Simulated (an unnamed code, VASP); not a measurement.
**Two plane-wave programs on Se**

The input INCAR:

```
PREC = Accurate ; ENCUT = 600
EDIFF = 1E-6 ; ISMEAR = 0
SIGMA = 0.1 ; LREAL = False
LASPH = True ; NELM = 100
ALGO = Normal ; ISIF = 3
LWAVE = False ; LCHARG = False
GGA = PS ; IBRION = 2
NSW = 90 ; EDIFFG = -0.04
```

File KPOINTS:

```
regular mesh
0
Gamma
  6 6 6
```

The input POSCAR:

```
Se
1.0
    3.2117637651      0.0000000000      0.0000000000
   -1.6058818825      2.7814690115      0.0000000000
    0.0000000000      0.0000000000      3.0009917680
Se
1
Direct
    0.0000000000      0.0000000000      0.0000000000
```

Input for the unnamed code:

```yaml
crystal:
  lattice:
    - [3.2117637651, 0.0, 0.0]
    - [-1.6058818825, 2.7814690115, 0.0]
    - [0.0, 0.0, 3.000991768]
  atoms:
    - { symbol: Se, position: [0.0, 0.0, 0.0] }
basis:
  ecutwfc: 420
kpoints:
  mp_grid: { grid: [6, 6, 6] }
hamiltonian:
  xc: pbesol
scf:
  occupations: { method: gaussian, width: 0.1 }
  lower_state_search: "off"
output:
  forces: true
  stress: true
  eigenvalues: true
relax:
  adjacent_minimum: "off"
  f_tol: 0.04
  max_steps: 70
  cell: { stress_tol: 0.4 }
```

Alike in both runs: task relaxation of cell and atoms; functional PBEsol; k mesh 6 × 6 × 6; occupations gaussian, width 0.1 eV; no spin polarisation.

```csv
,VASP,unnamed code
version,VASP 6.6.1,unnamed code
potentials or method,"VASP PAW PBE potentials, release 64 (Se), cutoff 600 eV","scalar-relativistic, plane waves, PAW"
valence electrons in the cell,6,16
```

```csv
,VASP,unnamed code,unnamed code less VASP
"gap on the k mesh at the Fermi level, each at its own relaxed structure (eV)",none,none,-
relaxed volume (Å³/atom),20.52,20.52,-0.004
relaxed cell length with the largest relative difference (Å),2.726,2.722,-0.0046
```

VASP's potentials were made for PBE, not for PBEsol. A gap of «none» marks a metal or a gap that the smearing closes. VASP's potentials hold 6 valence electrons a cell and the unnamed code's 16, so a difference there can come from the potentials and not from the codes.

The k mesh is coarse, so the values compare programs but aren't converged. Noted on VASP's run: the volume moved by over 15 %.
